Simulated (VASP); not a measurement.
Wanted: the native input for a VASP 6.6.1 run.

* Task: single point
* Functional: PBE
* Potentials or basis: VASP PAW PBE potentials, release 64 (Fe, O)
* Cutoff: 520 eV
* k mesh: 5 × 10 × 10
* Occupations: fermi-dirac, width 0.05 eV
* Spin: no spin polarisation
* Dipole correction: no
* Further INCAR settings: ALGO = Normal; EDIFF = 1e-06; NBANDS = 22

The structure of FeO lies in POSCAR:

```
FeO
1.0
    0.0000000000      4.3108000000      4.3108000000
    2.1554000000      0.0000000000      2.1554000000
    2.1554000000      2.1554000000      0.0000000000
Fe O
2 2
Direct
    0.0000000000      0.0000000000      0.0000000000
    0.5000000000      0.0000000000      0.0000000000
    0.2500000000      0.5000000000      0.5000000000
    0.7500000000      0.5000000000      0.5000000000
```

One way to write it, as run:

INCAR

```
SYSTEM = FeO
ALGO = Normal
EDIFF = 1E-6
ENCUT = 520
GGA = PE
ISIF = 2
ISMEAR = -1
LASPH = .True.
LCHARG = .False.
LREAL = .False.
LWAVE = .False.
NBANDS = 22
NELM = 60
PREC = Accurate
SIGMA = 0.05
```

KPOINTS

```
k-points
0
Gamma
  5 10 10
  0 0 0
```

Potentials or basis: VASP PAW PBE potentials, release 64 (Fe, O).

Run with:

```console
$ cat potpaw_PBE.64/Fe/POTCAR potpaw_PBE.64/O/POTCAR > POTCAR
$ mpirun -np 1 vasp_std > vasp.out
```

Results of the run:

```
Pressure               : -25.7 GPa
Band gap on the k mesh : zero (band 14 reaches 5.53 eV, above the bottom of band 15 at 5.11 eV)
```

Caveat: the run has no spin polarisation; semilocal functionals often make such compounds metallic where correlation or magnetic order opens a gap, which also shifts bond lengths.

It took 17 s on 1 thread of Intel(R) Xeon(R) 6975P-C (Granite Rapids), with other jobs on the host, peak memory 0.19 GiB.
